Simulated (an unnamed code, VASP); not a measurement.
One calculation of Cd2HgS3, two programs

The input INCAR:

```
SYSTEM = Cd2HgS3
ALGO = Normal
EDIFF = 1E-6
ENCUT = 500
GGA = PE
GGA_COMPAT = .FALSE.
ISIF = 2
ISMEAR = 0
LASPH = .TRUE.
LCHARG = .TRUE.
LELF = .TRUE.
LREAL = .FALSE.
LVHAR = .TRUE.
LWAVE = .FALSE.
NBANDS = 36
NELM = 120
PREC = Accurate
SIGMA = 0.1
```

Contents of KPOINTS:

```
k-points
0
G
  6 6 2
  0 0 0
```

POSCAR

```
Cd2HgS3
1.0
    3.6775009200     -2.1232061400      0.0000000000
    3.6775009200      2.1232061400      0.0000000000
    0.0000000000      0.0000000000      9.3402224200
Cd Hg S
2 1 3
Direct
    0.0000000000      0.2415500000      0.6666666700
    0.7584500000      0.0000000000      0.3333333300
    0.2415500000      0.7584500000      0.0000000000
    0.0000000000      0.5434880300      0.1666666700
    0.5434880300      0.4565119700      0.5000000000
    0.4565119700      0.0000000000      0.8333333300
```

Input for the unnamed code:

```yaml
crystal:
  lattice:
    - [3.67750092, -2.12320614, 0.0]
    - [3.67750092, 2.12320614, 0.0]
    - [0.0, 0.0, 9.34022242]
  atoms:
    - { symbol: Cd, position: [0.0, 0.24155, 0.66666667] }
    - { symbol: Cd, position: [0.75845, 0.0, 0.33333333] }
    - { symbol: Hg, position: [0.24155, 0.75845, 0.0] }
    - { symbol: S, position: [0.0, 0.54348803, 0.16666667] }
    - { symbol: S, position: [0.54348803, 0.45651197, 0.5] }
    - { symbol: S, position: [0.45651197, 0.0, 0.83333333] }
basis:
  ecutwfc: 420
kpoints:
  mp_grid: { grid: [6, 6, 2] }
hamiltonian:
  xc: pbe
scf:
  occupations: { method: gaussian, width: 0.1 }
  lower_state_search: "off"
output:
  forces: true
  stress: true
  eigenvalues: true
```

Alike in both runs: task single point; functional PBE; k mesh 6 × 6 × 2; occupations gaussian, width 0.1 eV; no spin polarisation.

|  | VASP | unnamed code |
| --- | --- | --- |
| version | VASP 6.6.1 | unnamed code |
| potentials or method | VASP PAW PBE potentials, release 64 (Cd, Hg, S) | scalar-relativistic, plane waves, PAW |
| plane-wave cutoff (eV) | 500 | 420 |
| valence electrons in the cell | 54 | 78 |

|  | VASP | unnamed code | unnamed code less VASP |
| --- | --- | --- | --- |
| gap on the k mesh at the Fermi level (eV) | 1.98 | 1.97 | -0.014 |
| least direct gap on the mesh (eV) | 2.02 | 2.01 | -0.013 |
| pressure (GPa) | 7.5 | 7.0 | -0.55 |
| traceless stress, the component that is largest in VASP (GPa) | 3.49 | 3.32 | -0.168 |
| rms of the force components (eV/Å) | 0.657 | 0.610 | -0.0470 |

Atom by atom the forces differ by 0.048 eV/Å (rms over components). The functional is the same, so the differences come from potentials, cutoffs and numerics. VASP's potentials hold 54 valence electrons a cell and the unnamed code's 78, so a difference there can come from the potentials and not from the codes.

Spin-orbit coupling is off throughout.

How long it took:

- unnamed code: 24 s of wall time on 1 thread of an Intel Xeon at 2.5 GHz (Skylake/Cascade Lake), started by `dft run input.yaml --threads 1 --pin off --max-ram 2560MiB --backend cpu --events-out ev --progress --plain --runs-dir out`.

Each time is that of a single run on a shared host, so it is rough. A time includes anything else that the run computed. The unnamed code was a development build. These times show the scale of the cost.
